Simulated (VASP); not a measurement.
A run of VASP 6.6.1 is set up as follows.

Contents of INCAR:

```
PREC     = Accurate       # precision mode
ENCUT    = 600            # plane-wave cutoff, eV
EDIFF    = 1E-6           # SCF threshold, eV
ISMEAR   = 0              # smearing method
SIGMA    = 0.02           # smearing width, eV
LREAL    = F              # projectors in reciprocal space
LASPH    = T              # aspherical terms in the spheres
NELM     = 120            # most SCF steps
ALGO     = Normal         # electronic algorithm
ISIF     = 2              # what is computed and relaxed
LWAVE    = F              # write WAVECAR
LCHARG   = F              # write CHGCAR
GGA      = CA             # functional
NBANDS   = 28             # bands
GGA_COMPAT= F
```

Contents of KPOINTS:

```
Automatic mesh
0
Gamma
  6 6 6
```

The input POSCAR:

```
BaZrO3
1.0
    4.1475222360      0.0000000000      0.0000000000
    0.0000000000      4.1475222360      0.0000000000
    0.0000000000      0.0000000000      4.1475222360
Ba O Zr
1 3 1
Direct
    0.0000000000      0.0000000000      0.0000000000
    0.5000000000      0.5000000000      0.0000000000
    0.0000000000      0.5000000000      0.5000000000
    0.5000000000      0.0000000000      0.5000000000
    0.5000000000      0.5000000000      0.5000000000
```

Potentials or basis: VASP PAW LDA potentials, release 64 (Ba_sv, O, Zr_sv).

Run with:

```console
$ cat potpaw_LDA.64/Ba_sv/POTCAR potpaw_LDA.64/O/POTCAR potpaw_LDA.64/Zr_sv/POTCAR > POTCAR
$ mpirun -np 1 vasp_std > vasp.out
```

Estimate the band gap on the k mesh.

3.13 eV (least direct gap 3.31 eV).

Estimate the pressure.

1.3 GPa.

Caveat: spin-orbit coupling is left out, which moves the levels of the heavy elements. A k mesh can miss the band edges.

The LDA single point behind this (5 atoms in its input) took 42 s on one MPI rank of Intel Xeon 8481C. The host was shared, so the time is rough.
